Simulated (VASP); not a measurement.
# BP (P6_122) in VASP: notebook

The runs below take BP through relaxation of cell and atoms, with PBE.

Program: VASP 6.6.1. These are calculated values, not measurements. Logs are shortened: lines on timing, memory, paths and dates and some standing lists are left out, and cuts for length are marked.

## (1) The cell of the first run

Symmetry: P6_122, No. 178, hexagonal system. Conventional cell: a = 5.264 Å, b = 5.264 Å, c = 8.933 Å, α = 90.00°, β = 90.00°, γ = 120.00°. Within 2.4 Å of B (site symmetry 2) lie 3 P at 1.82 Å. Within 2.4 Å of P (site symmetry 2) lie 3 B at 1.82 Å.

The cell was generated, and may not be a known phase.

## (2) Relaxation of cell and atoms, PBE

File INCAR:

```
SYSTEM = BP
  PREC = Accurate
  ENCUT = 600
  EDIFF = 1E-6
  ISMEAR = 0
  SIGMA = 0.1
  LREAL = .FALSE.
  LASPH = .TRUE.
  NELM = 60
  ALGO = Normal
  ISIF = 3
  LWAVE = .FALSE.
  LCHARG = .FALSE.
  GGA = PE
  IBRION = 2
  NSW = 90
  EDIFFG = -0.04
```

File KPOINTS:

```
regular mesh
0
G
  6 6 2
  0 0 0
```

File POSCAR:

```
BP
1.0
    5.2640489600      0.0000000000      0.0000000000
   -2.6320244800      4.5588001300      0.0000000000
    0.0000000000      0.0000000000      8.9333867700
B P
6 6
Direct
    0.8000000000      0.4000000000      0.0833333300
    0.6000000000      0.4000000000      0.4166666700
    0.4000000000      0.8000000000      0.2500000000
    0.6000000000      0.2000000000      0.7500000000
    0.2000000000      0.6000000000      0.5833333300
    0.4000000000      0.6000000000      0.9166666700
    0.6000000000      0.2000000000      0.2500000000
    0.2000000000      0.6000000000      0.0833333300
    0.4000000000      0.6000000000      0.4166666700
    0.8000000000      0.4000000000      0.5833333300
    0.6000000000      0.4000000000      0.9166666700
    0.4000000000      0.8000000000      0.7500000000
```

Potentials or basis: VASP PAW PBE potentials, release 64 (B, P).

Started as:

```
$ cat potpaw_PBE.64/B/POTCAR potpaw_PBE.64/P/POTCAR > POTCAR
$ mpirun -np 1 vasp_std > vasp.out
```

OUTCAR:

```text
SYSTEM = BP
   PREC = Accurate
   ENCUT = 600
   EDIFF = 1E-6
   ISMEAR = 0
   LREAL = .FALSE.
   LASPH = .TRUE.
   NELM = 60
   ISIF = 3
   GGA = PE
   IBRION = 2
   NSW = 90
   EDIFFG = -0.04

 ion  position               nearest neighbor table
   1  0.800  0.400  0.083-  11 1.82   7 1.82   8 1.82
   2  0.600  0.400  0.417-  10 1.82   7 1.82   9 1.82
   3  0.400  0.800  0.250-   8 1.82   9 1.82   7 1.82
   4  0.600  0.200  0.750-  10 1.82  11 1.82  12 1.82
   5  0.200  0.600  0.583-   9 1.82  12 1.82  10 1.82
   6  0.400  0.600  0.917-   8 1.82  12 1.82  11 1.82
   7  0.600  0.200  0.250-   1 1.82   2 1.82   3 1.82
   8  0.200  0.600  0.083-   6 1.82   3 1.82   1 1.82
   9  0.400  0.600  0.417-   5 1.82   3 1.82   2 1.82
  10  0.800  0.400  0.583-   2 1.82   4 1.82   5 1.82
  11  0.600  0.400  0.917-   1 1.82   4 1.82   6 1.82
  12  0.400  0.800  0.750-   5 1.82   6 1.82   4 1.82

  LATTYP: Found a hexagonal cell.
 ALAT       =     5.2640489600
 C/A-ratio  =     1.6970561706

  Lattice vectors:

 A1 = (   5.2640489600,   0.0000000000,   0.0000000000)
 A2 = (  -2.6320244800,   4.5588001300,   0.0000000000)
 A3 = (   0.0000000000,   0.0000000000,   8.9333867700)

Analysis of symmetry for initial positions (statically):
=====================================================================
 Subroutine PRICEL returns:
 Original cell was already a primitive cell.

 Routine SETGRP: Setting up the symmetry group for a
 hexagonal supercell.

 Subroutine GETGRP returns: Found 12 space group operations
 (whereof  2 operations were pure point group operations)
 out of a pool of 24 trial point group operations.

The static configuration has the point symmetry C_2 .
 The point group associated with its full space group is D_6 .

Analysis of symmetry for dynamics (positions and initial velocities):
=====================================================================
 Subroutine PRICEL returns:
 Original cell was already a primitive cell.

 Routine SETGRP: Setting up the symmetry group for a
 hexagonal supercell.

 Subroutine GETGRP returns: Found 12 space group operations
 (whereof  2 operations were pure point group operations)
 out of a pool of 24 trial point group operations.

The dynamic configuration has the point symmetry C_2 .
 The point group associated with its full space group is D_6 .

 Subroutine INISYM returns: Found 12 space group operations
 (whereof  2 operations are pure point group operations),
 and found     1 'primitive' translations

----------------------------------------------------------------------------------------

                                     Primitive cell

  volume of cell :     214.3812

  direct lattice vectors                    reciprocal lattice vectors
     5.264048960  0.000000000  0.000000000     0.189967838  0.109677982  0.000000000
    -2.632024480  4.558800130  0.000000000     0.000000000  0.219355965  0.000000000
     0.000000000  0.000000000  8.933386770     0.000000000  0.000000000  0.111939629

  length of vectors
     5.264048960  5.264048963  8.933386770     0.219355965  0.219355965  0.111939629

  position of ions in fractional coordinates (direct lattice)
     0.800000000  0.400000000  0.083333330
     0.600000000  0.400000000  0.416666670
     0.400000000  0.800000000  0.250000000
     0.600000000  0.200000000  0.750000000
     0.200000000  0.600000000  0.583333330
     0.400000000  0.600000000  0.916666670
     0.600000000  0.200000000  0.250000000
     0.200000000  0.600000000  0.083333330
     0.400000000  0.600000000  0.416666670
     0.800000000  0.400000000  0.583333330
     0.600000000  0.400000000  0.916666670
     0.400000000  0.800000000  0.750000000

  ion indices of the primitive-cell ions
   primitive index   ion index
                 1           1
                 2           2
                 3           3
                 4           4
                 5           5
                 6           6
                 7           7
                 8           8
                 9           9
                10          10
                11          11
                12          12

----------------------------------------------------------------------------------------

 KPOINTS: regular mesh

Automatic generation of k-mesh.
 Grid dimensions read from file:
 generate k-points for:    6    6    2

 Generating k-lattice:

  Cartesian coordinates                     Fractional coordinates (reciprocal lattice)
     0.031661306  0.018279664  0.000000000     0.166666667 -0.000000000  0.000000000
     0.000000000  0.036559327  0.000000000     0.000000000  0.166666667  0.000000000
     0.000000000  0.000000000  0.055969814     0.000000000  0.000000000  0.500000000

  Length of vectors
     0.036559327  0.036559327  0.055969814

  Shift w.r.t. Gamma in fractional coordinates (k-lattice)
     0.000000000  0.000000000  0.000000000

 Subroutine IBZKPT returns following result:
 ===========================================

 Found     14 irreducible k-points:

 Following reciprocal coordinates:
            Coordinates               Weight
  0.000000  0.000000  0.000000      1.000000
  0.166667  0.000000  0.000000      6.000000
  0.333333  0.000000  0.000000      6.000000
  0.500000  0.000000  0.000000      3.000000
  0.166667  0.166667  0.000000      6.000000
  0.333333  0.166667  0.000000     12.000000
  0.333333  0.333333  0.000000      2.000000
  0.000000  0.000000  0.500000      1.000000
  0.166667  0.000000  0.500000      6.000000
  0.333333  0.000000  0.500000      6.000000
  0.500000  0.000000  0.500000      3.000000
  0.166667  0.166667  0.500000      6.000000
  0.333333  0.166667  0.500000     12.000000
  0.333333  0.333333  0.500000      2.000000
   k-points           NKPTS =     14   k-points in BZ     NKDIM =     14   number of bands    NBANDS=     31
   number of dos      NEDOS =    301   number of ions     NIONS =     12
   total plane-waves  NPLWV = 127008
   dimension x,y,z NGX =    42 NGY =   42 NGZ =   72
   dimension x,y,z NGXF=    84 NGYF=   84 NGZF=  144
   ions per type =               6   6
   NGX,Y,Z   is equivalent  to a cutoff of  13.26, 13.26, 13.40 a.u.
   NGXF,Y,Z  is equivalent  to a cutoff of  26.53, 26.53, 26.80 a.u.
 SYSTEM =  BP
   PREC   = accura    normal or accurate (medium, high low for compatibility)
   ISTART =      0    job   : 0-new  1-cont  2-samecut
   ICHARG =      2    charge: 1-file 2-atom 10-const
   ISPIN  =      1    spin polarized calculation?
   LNONCOLLINEAR =      F non collinear calculations
   LSORBIT =      F    spin-orbit coupling
   LASPH  =      T    aspherical Exc in radial PAW
   ENCUT  =  600.0 eV  44.10 Ry    6.64 a.u.  10.51 10.51 17.84*2*pi/ulx,y,z
   NELM   =     60;   NELMIN=  2; NELMDL= -5     # of ELM steps
   EDIFF  = 0.1E-05   stopping-criterion for ELM
   LREAL  =      F    real-space projection
   EDIFFG = -.4E-01   stopping-criterion for IOM
   NSW    =     90    number of steps for IOM
   IBRION =      2    ionic relax: 0-MD 1-quasi-New 2-CG
   NFREE  =      1    steps in history (QN), initial steepest desc. (CG)
   ISIF   =      3    stress and relaxation
   ISYM   =      2    0-nonsym 1-usesym 2-fastsym
   POTIM  = 0.5000    time-step for ionic-motion
   TEBEG  =    0.0;   TEEND  =   0.0 temperature during run
   PSTRESS=    0.0 pullay stress
   NELECT =      48.0000    total number of electrons
   NUPDOWN=      -1.0000    fix difference up-down
   EMIN   =  10.00;   EMAX   =-10.00  energy-range for DOS
   EFERMI =   0.00;   METHOD = LEGACY
   ISMEAR =     0;   SIGMA  =   0.10  broadening in eV -4-tet -1-fermi 0-gaus
   EFERMI_NEDOS =   21; number of points for ismear=-14 and -15
   IALGO  =     38    algorithm
   IMIX   =      4    mixing-type and parameters
     AMIX     =   0.40;   BMIX     =  1.00
     AMIX_MAG =   1.60;   BMIX_MAG =  1.00
  volume/ion in A,a.u.               =      17.87       120.56
  Fermi-wavevector in a.u.,A,eV,Ry     =   0.994092  1.878561 13.445522  0.988218
  Thomas-Fermi vector in A             =   2.126019
   LORBIT       =      0    0 simple, 1 ext, 2 COOP (PROOUT), +10 PAW based schemes
   GGA     = PE    functional components
   LHFCALC =     F    Hartree Fock is set to
   AEXX    =    0.0000 exact exchange contribution
   IVDW    =     0    specifies the selected vdW correction
   LEPSILON=     F    determine dielectric tensor
   LRPA    =     F    only Hartree local field effects (RPA)
 conjugate gradient relaxation of ions
 non-spin polarized calculation
 Gauss-broadening in eV      SIGMA  =   0.10
  energy-cutoff  :      600.00
  volume of cell :      214.38
 maximum number of plane-waves:      7198
   NGX = 21   NGY = 21   NGZ = 35

--------------------------------------- Ionic step        1  -------------------------------------------

 number of electron      47.9999998 magnetization

 Free energy of the ion-electron system (eV)
  ---------------------------------------------------
  ext. energy  EPLUGINS =         0.00000000
  ---------------------------------------------------
  free energy    TOTEN  =       -66.93204723 eV

  energy without entropy =      -66.91829718  energy(sigma->0) =      -66.92517220

------------------------ aborting loop because EDIFF is reached ----------------------------------------

  FORCE on cell =-STRESS in cart. coord.  units (eV):
  Direction    XX          YY          ZZ          XY          YZ          ZX
  --------------------------------------------------------------------------------------
  -------------------------------------------------------------------------------------
  Total        2.0543348      2.0543348     28.3095600      0.0000000      0.0000000      0.0000000
  in kB       15.3530691     15.3530691    211.5714647      0.0000000      0.0000000      0.0000000
  external PRESSURE =      80.7592010 kB  Pullay stress =       0.0000000 kB
[... 119 lines left out ...]
  FREE ENERGIE OF THE ION-ELECTRON SYSTEM (eV)
  ---------------------------------------------------
  free  energy   TOTEN  =       -67.9238693523 eV

  energy  without entropy=      -67.9200947974  energy(sigma->0) =      -67.92198207

[... ionic steps 4 to 21 ...]

--------------------------------------- Ionic step       22  -------------------------------------------

 number of electron      48.0000001 magnetization

------------------------ aborting loop because EDIFF is reached ----------------------------------------

  FORCE on cell =-STRESS in cart. coord.  units (eV):
  Direction    XX          YY          ZZ          XY          YZ          ZX
  --------------------------------------------------------------------------------------
  -------------------------------------------------------------------------------------
  Total       -0.2088052     -0.2088052     -2.7356816      0.0000000      0.0000000     -0.0000000
  in kB       -1.5437170     -1.5437170    -20.2251589      0.0000000      0.0000000     -0.0000000
  external PRESSURE =      -7.7708643 kB  Pullay stress =       0.0000000 kB
[... 77 lines left out ...]
  energy  without entropy=      -68.4175483998  energy(sigma->0) =      -68.42003902

--------------------------------------- Ionic step       24  -------------------------------------------

 number of electron      47.9999993 magnetization

 Free energy of the ion-electron system (eV)
  ---------------------------------------------------
  ext. energy  EPLUGINS =         0.00000000
  ---------------------------------------------------
  free energy    TOTEN  =       -68.42621074 eV

  energy without entropy =      -68.42192302  energy(sigma->0) =      -68.42406688

 E-fermi :   3.3387     XC(G=0):  -8.6079

 val. band max:        3.2893837865   @ k =   0.3333   0.3333   0.0000
 cond. band min:       3.3616231556   @ k =   0.0000   0.0000   0.0000
 fundamental gap:      0.0722393691
 Fermi energy:         3.3386890955

 k-point     1 :       0.0000    0.0000    0.0000
  band No.  band energies     occupation
      1     -10.8650      2.00000
      2      -9.7095      2.00000
      3      -9.7095      2.00000
      4      -7.6393      2.00000
      5      -7.3947      2.00000
      6      -7.3947      2.00000
[... 504 lines left out ...]
  FREE ENERGIE OF THE ION-ELECTRON SYSTEM (eV)
  ---------------------------------------------------
  free  energy   TOTEN  =       -68.4262107442 eV

  energy  without entropy=      -68.4219230247  energy(sigma->0) =      -68.42406688

 reached required accuracy - stopping structural energy minimisation
```

It took 32 min on 1 thread of Intel Xeon Platinum 8259CL at 2.50GHz (Skylake/Cascade Lake), shared host; peak memory 0.4 GiB.

What came out:

- Free energy: -68.4262 eV
- Relaxed volume: 18.00 Å³/atom
- Relaxed cell: a = 5.060 Å, b = 5.060 Å, c = 9.740 Å, α = 90.00°, β = 90.00°, γ = 120.00°
- Space group after relaxing (to 0.1 Å): P6_122 (No. 178)
- Energy gained by relaxing: 124.5 meV/atom
- Ionic steps: 24
- Pressure after relaxing: -0.2 GPa
- Largest force after relaxing: 0.032 eV/Å
- Band gap on the k mesh: 0.07 eV (least direct gap 0.43 eV)

Forces on the atoms (eV/Å):
```
B    0.017  0.010  0.000
B   -0.017  0.010  0.000
B    0.000  0.019  0.000
B    0.000 -0.019  0.000
B   -0.017 -0.010  0.000
B    0.017 -0.010  0.000
P    0.000 -0.032  0.000
P   -0.028 -0.016  0.000
P    0.028 -0.016  0.000
P    0.028  0.016  0.000
P   -0.028  0.016  0.000
P    0.000  0.032  0.000
```

Step by step:
| step | energy change (eV) | largest force (eV/Å) | pressure (GPa) | volume (Å³) |
| --- | --- | --- | --- | --- |
| 1 | 0.0000 | 0.0713 | 8.08 | 214.38 |
| 2 | -0.7257 | 0.9236 | -6.20 | 242.74 |
| 3 | -0.9918 | 0.7950 | -2.18 | 232.46 |
| 4 | -1.2768 | 0.2019 | -2.84 | 228.81 |
| 5 | -1.2888 | 0.3938 | -2.99 | 227.91 |
| 6 | -1.4002 | 0.1948 | 1.12 | 214.95 |
| 7 | -1.4110 | 0.0674 | 0.12 | 217.78 |
| 8 | -1.4110 | 0.0587 | 0.05 | 217.98 |
| 9 | -1.4127 | 0.0638 | -0.05 | 218.06 |
| 10 | -1.4153 | 0.0779 | -0.35 | 218.29 |
| 11 | -1.4160 | 0.0730 | -0.33 | 218.22 |
| 12 | -1.4178 | 0.0589 | -0.28 | 218.03 |
| 13 | -1.4212 | 0.0683 | -0.18 | 217.65 |
| 14 | -1.4262 | 0.1197 | 0.03 | 216.89 |
| 15 | -1.4296 | 0.2209 | 0.42 | 215.36 |
| 16 | -1.4310 | 0.2130 | 0.45 | 215.27 |
| 17 | -1.4349 | 0.1889 | 0.52 | 214.99 |
| 18 | -1.4412 | 0.1388 | 0.65 | 214.44 |
| 19 | -1.4475 | 0.0312 | 0.89 | 213.34 |
| 20 | -1.4578 | 0.0414 | 0.60 | 213.95 |
| 21 | -1.4766 | 0.0643 | -0.32 | 215.81 |
| 22 | -1.4785 | 0.0790 | -0.78 | 216.71 |
| 23 | -1.4905 | 0.0553 | -0.47 | 216.35 |
| 24 | -1.4942 | 0.0323 | -0.22 | 216.01 |

Final structure:
```yaml
crystal:
  lattice:
    - [5.06048, 0.00000, 0.00000]
    - [-2.53024, 4.38251, 0.00000]
    - [0.00000, 0.00000, 9.73992]
  atoms:
    - { symbol: B, position: [0.84582, 0.42291, 0.08333] }
    - { symbol: B, position: [0.57709, 0.42291, 0.41667] }
    - { symbol: B, position: [0.42291, 0.84582, 0.25000] }
    - { symbol: B, position: [0.57709, 0.15418, 0.75000] }
    - { symbol: B, position: [0.15418, 0.57709, 0.58333] }
    - { symbol: B, position: [0.42291, 0.57709, 0.91667] }
    - { symbol: P, position: [0.63213, 0.26425, 0.25000] }
    - { symbol: P, position: [0.26425, 0.63213, 0.08333] }
    - { symbol: P, position: [0.36787, 0.63213, 0.41667] }
    - { symbol: P, position: [0.73575, 0.36787, 0.58333] }
    - { symbol: P, position: [0.63213, 0.36787, 0.91667] }
    - { symbol: P, position: [0.36787, 0.73575, 0.75000] }
```

Caveat: semilocal functionals underestimate gaps, and a narrow one can read as zero.

## (3) Relaxation of cell and atoms, PBE

This run uses another cell than the first one, of 18.00 Å³/atom.

File INCAR:

```
PREC = Accurate ; ENCUT = 600
EDIFF = 1E-6 ; ISMEAR = 0
SIGMA = 0.01 ; LREAL = F
LASPH = T ; NELM = 100
ALGO = Normal ; ISIF = 3
LWAVE = F ; LCHARG = F
GGA = PE ; IBRION = 2
NSW = 100 ; EDIFFG = -0.01
```

File KPOINTS:

```
regular mesh
0
Gamma
  12 12 4
```

File POSCAR:

```
BP
1.0
    5.0622527898      0.0000000000      0.0000000000
   -2.5311263949      4.3840395163      0.0000000000
    0.0000000000      0.0000000000      9.7310558116
B P
6 6
Direct
    0.8448968126      0.4224484063      0.0833333333
    0.5775515937      0.4224484063      0.4166666667
    0.4224484063      0.8448968126      0.2500000000
    0.5775515937      0.1551031874      0.7500000000
    0.1551031874      0.5775515937      0.5833333333
    0.4224484063      0.5775515937      0.9166666667
    0.6314283652      0.2628567303      0.2500000000
    0.2628567303      0.6314283652      0.0833333333
    0.3685716348      0.6314283652      0.4166666667
    0.7371432697      0.3685716348      0.5833333333
    0.6314283652      0.3685716348      0.9166666667
    0.3685716348      0.7371432697      0.7500000000
```

Potentials or basis: VASP PAW PBE potentials, release 64 (B, P).

Started as:

```
$ cat potpaw_PBE.64/B/POTCAR potpaw_PBE.64/P/POTCAR > POTCAR
$ mpirun -np 1 vasp_std > vasp.out
```

Run time: 10 min. Hardware: 1 thread of Intel Xeon Platinum 8488C (Sapphire Rapids), shared host; peak memory 0.59 GiB.

The run converged. Its results:

- Free energy: -68.4294 eV
- Relaxed volume: 17.98 Å³/atom
- Relaxed cell: a = 5.061 Å, b = 5.061 Å, c = 9.730 Å, α = 90.00°, β = 90.00°, γ = 120.00°
- Space group after relaxing (to 0.1 Å): P6_122 (No. 178)
- Energy gained by relaxing: 0.0 meV/atom
- Ionic steps: 3
- Pressure after relaxing: 0.0 GPa
- Largest force after relaxing: 0.007 eV/Å
- Band gap on the k mesh: zero (bands 24 and 25 overlap by 0.09 eV)

Forces on the atoms (eV/Å):
```
B    0.005  0.003  0.000
B   -0.005  0.003  0.000
B    0.000  0.005  0.000
B    0.000 -0.005  0.000
B   -0.005 -0.003  0.000
B    0.005 -0.003  0.000
P    0.000 -0.007  0.000
P   -0.006 -0.003  0.000
P    0.006 -0.003  0.000
P    0.006  0.003  0.000
P   -0.006  0.003  0.000
P    0.000  0.007  0.000
```

Stress tensor (GPa, compression positive):
```
-0.07  0.00  0.00
 0.00 -0.07  0.00
 0.00  0.00  0.09
```

Step by step:
```csv
step,energy change (eV),largest force (eV/Å),pressure (GPa),volume (Å³)
1,0.0000,0.0208,-0.05,215.96
2,-0.0001,0.0144,-0.01,215.77
3,-0.0001,0.0067,-0.02,215.82
```

Final structure:
```
B P
1.0
     5.06077    0.00000    0.00000
    -2.53039    4.38276    0.00000
     0.00000    0.00000    9.73029
B P
6 6
Direct
  0.84472 0.42236 0.08333
  0.57764 0.42236 0.41667
  0.42236 0.84472 0.25000
  0.57764 0.15528 0.75000
  0.15528 0.57764 0.58333
  0.42236 0.57764 0.91667
  0.63150 0.26300 0.25000
  0.26300 0.63150 0.08333
  0.36850 0.63150 0.41667
  0.73700 0.36850 0.58333
  0.63150 0.36850 0.91667
  0.36850 0.73700 0.75000
```

Levels at points of the mesh, in eV from the Fermi level:
```csv
k point,band 20,band 21,band 22,band 23,band 24,band 25,band 26,band 27,band 28,band 29
"(0.00, 0.00, 0.00)",-2.60,-1.51,-1.51,-1.13,-0.49,-0.04,-0.04,0.60,1.43,2.12
"(0.50, 0.00, 0.00)",-2.54,-1.62,-1.25,-0.76,-0.58,0.54,0.56,1.35,1.78,1.79
"(0.00, 0.00, 0.50)",-2.29,-1.90,-1.90,-1.32,-1.32,0.46,0.46,1.19,1.19,1.54
"(0.50, 0.00, 0.50)",-2.93,-1.94,-1.94,-0.51,-0.51,0.84,0.84,1.57,1.57,1.76
```

Caveat: semilocal functionals underestimate gaps, and a narrow one can read as zero.

The gap in the log of VASP goes by the Fermi energy; the results here count the filled bands.